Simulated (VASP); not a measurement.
Here is a VASP 6.6.1 calculation.

The input INCAR:

```
SYSTEM = SiO
  ALGO = Normal
  EDIFF = 1E-6
  EDIFFG = -0.01
  ENCUT = 600
  GGA = PE
  IBRION = 2
  ISIF = 3
  ISMEAR = 0
  LASPH = .True.
  LCHARG = .False.
  LREAL = .False.
  LWAVE = .False.
  NELM = 80
  NSW = 100
  PREC = Accurate
  SIGMA = 0.01
```

Contents of KPOINTS:

```
k-points
0
Gamma
  12 12 6
  0 0 0
```

POSCAR

```
SiO
1.0
    3.4310848335      0.0000000000      0.0000000000
   -1.7155424167      2.9714066283      0.0000000000
    0.0000000000      0.0000000000      6.7933270880
Si O
2 2
Direct
    0.3333333333      0.6666666667      0.2500000000
    0.6666666667      0.3333333333      0.7500000000
    0.3333333333      0.6666666667      0.7500000000
    0.6666666667      0.3333333333      0.2500000000
```

Potentials or basis: VASP PAW PBE potentials, release 64 (Si, O).

Run with:

```bash
$ cat potpaw_PBE.64/Si/POTCAR potpaw_PBE.64/O/POTCAR > POTCAR
$ mpirun -np 1 vasp_std > vasp.out
```

(1) Predict the relaxed cell.

(2) Predict the relaxed volume.

## Answers

(1) a = 3.442 Å, b = 3.442 Å, c = 6.793 Å, α = 90.00°, β = 90.00°, γ = 120.00°.

(2) 17.42 Å³/atom.

Cost: the PBE cell relaxation behind this (4 atoms in its input) took 77 s (wall time) on one MPI rank of Intel Xeon 6975P-C (Granite Rapids). The host was shared with other jobs, which can slow a run.
